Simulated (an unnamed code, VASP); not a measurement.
# One calculation of Be5ZnSe6, two programs

```
Be Zn Se
1.0
     6.45283    0.00000    0.00000
    -3.22641    5.58831    0.00000
     0.00000    0.00000    6.11251
Be Zn Se
5 1 6
Direct
  0.66667 0.00000 0.00000
  0.33333 0.33333 0.00000
  0.00000 0.66667 0.00000
  0.66667 0.33333 0.50000
  0.33333 0.66667 0.50000
  0.00000 0.00000 0.50000
  0.66667 0.00000 0.38500
  0.33333 0.33333 0.38500
  0.00000 0.66667 0.38500
  0.00000 0.00000 0.88500
  0.66667 0.33333 0.88500
  0.33333 0.66667 0.88500
```

Alike in both runs: task relaxation of cell and atoms; functional PBE; k mesh 3 × 3 × 4; occupations gaussian, width 0.1 eV; no spin polarisation.

|  | VASP | unnamed code |
| --- | --- | --- |
| version | VASP 6.6.1 | unnamed code |
| potentials or method | VASP PAW PBE potentials, release 64 (Be, Zn, Se) | scalar-relativistic, plane waves, PAW |
| plane-wave cutoff (eV) | 600 | 420 |
| valence electrons in the cell | 58 | 118 |

The unnamed code gave:

- gap on the k mesh at the Fermi level, each at its own relaxed structure (eV): 2.97
- relaxed volume (Å³/atom): 18.29
- relaxed length of the cell vector where the two differ most in proportion (Å): 6.436

Problem. Estimate VASP's values.

Solution. gap on the k mesh at the Fermi level, each at its own relaxed structure (eV): 2.96; relaxed volume (Å³/atom): 18.32; relaxed length of the cell vector where the two differ most in proportion (Å): 6.441.

VASP's potentials hold 58 valence electrons a cell and the unnamed code's 118, so a difference there can come from the potentials and not from the codes.

Run times:

|  | VASP | unnamed code |
| --- | --- | --- |
| wall time | not given | 67 s |
| run on | 1 core | 1 thread |
| processor | virtual AMD Turin | Arm Neoverse V2 |
| launch command | `mpirun -np 1 vasp_std > vasp.out` | `dft run input.yaml --threads 1 --pin off --max-ram 2560MiB --backend cpu --events-out ev --progress --plain --runs-dir out` |

Each time is that of a single run on a shared host, so it is rough. The unnamed code's time covers its whole relaxation, of 5 steps. The unnamed code was a development build. These times show the scale of the cost.
